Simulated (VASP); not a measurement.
Fe3PbO4:

```
Fe Pb O
1.0
     2.84907    0.00000    0.00000
     0.00000    2.84907    0.00000
     0.00000    0.00000   11.62711
Fe Pb O
3 1 4
Direct
  0.50000 0.50000 0.26272
  0.50000 0.50000 0.50000
  0.50000 0.50000 0.73728
  0.50000 0.50000 0.00000
  0.00000 0.00000 0.85752
  0.00000 0.00000 0.14248
  0.00000 0.00000 0.38098
  0.00000 0.00000 0.61902
```

The cell was generated, and may not be a known phase.

- Program: VASP 6.6.1
- Task: relaxation of cell and atoms
- Functional: PBE
- Potentials or basis: VASP PAW PBE potentials, release 64 (Fe, Pb_d, O)
- Cutoff: 600 eV
- k mesh: 4 × 4 × 1
- Occupations: gaussian, width 0.15 eV
- Spin: collinear spin, ferromagnetic start
- Starting moments: [4.0, 4.0, 4.0, 0.0, 0.0, 0.0, 0.0, 0.0] μB

At the start: pressure -8.2 GPa; volume 11.80 Å³/atom.

**Question.** Where does the relaxation end?

**Answer.** Over 10 steps the energy falls by 111.5 meV/atom and the volume is 11.34 Å³/atom (-3.9 %); space group P4/mmm (No. 123, to 0.1 Å) before and after; moment 12.53 μB per cell.

Step by step:
```tsv
step	energy change (eV)	largest force (eV/Å)	pressure (GPa)	volume (Å³)
1	0.0000	1.2929	-8.17	94.38
2	-0.3167	1.0284	3.85	86.38
3	-0.3194	1.0592	2.74	86.96
4	-0.4278	0.5330	1.15	87.55
5	-0.4636	0.5656	-0.26	88.31
6	-0.5632	0.6600	-0.67	88.57
7	-0.7869	0.7663	-0.35	89.20
8	-0.7990	0.7760	0.48	89.37
9	-0.8768	0.3476	0.27	90.21
10	-0.8920	0.0660	0.33	90.72
```

Final structure:
```cif
data_structure
_symmetry_space_group_name_H-M 'P 1'
_symmetry_Int_Tables_number 1
_cell_length_a 2.7394
_cell_length_b 2.7394
_cell_length_c 12.0899
_cell_angle_alpha 90.000
_cell_angle_beta 90.000
_cell_angle_gamma 90.000
_cell_volume 90.72
loop_
_atom_site_label
_atom_site_type_symbol
_atom_site_fract_x
_atom_site_fract_y
_atom_site_fract_z
_atom_site_occupancy
Fe1 Fe 0.50000 0.50000 0.27010 1
Fe2 Fe 0.50000 0.50000 0.50000 1
Fe3 Fe 0.50000 0.50000 0.72990 1
Pb1 Pb 0.50000 0.50000 0.00000 1
O1 O 0.00000 0.00000 0.81060 1
O2 O 0.00000 0.00000 0.18940 1
O3 O 0.00000 0.00000 0.39686 1
O4 O 0.00000 0.00000 0.60314 1
```

Caveat: the k points lie up to 0.57 Å⁻¹ apart in the final cell; the run started ferromagnetic, and an antiferromagnetic order may lie lower in energy; the relaxation stopped at a loose force limit of 0.08 eV/Å, so its end isn't a converged minimum.

Run time: the PBE cell relaxation behind this (8 atoms in its input) took 19 min on one MPI rank of virtual AMD Turin. Command: `mpirun -np 1 vasp_std > vasp.out`. The host was shared, so the time is rough.
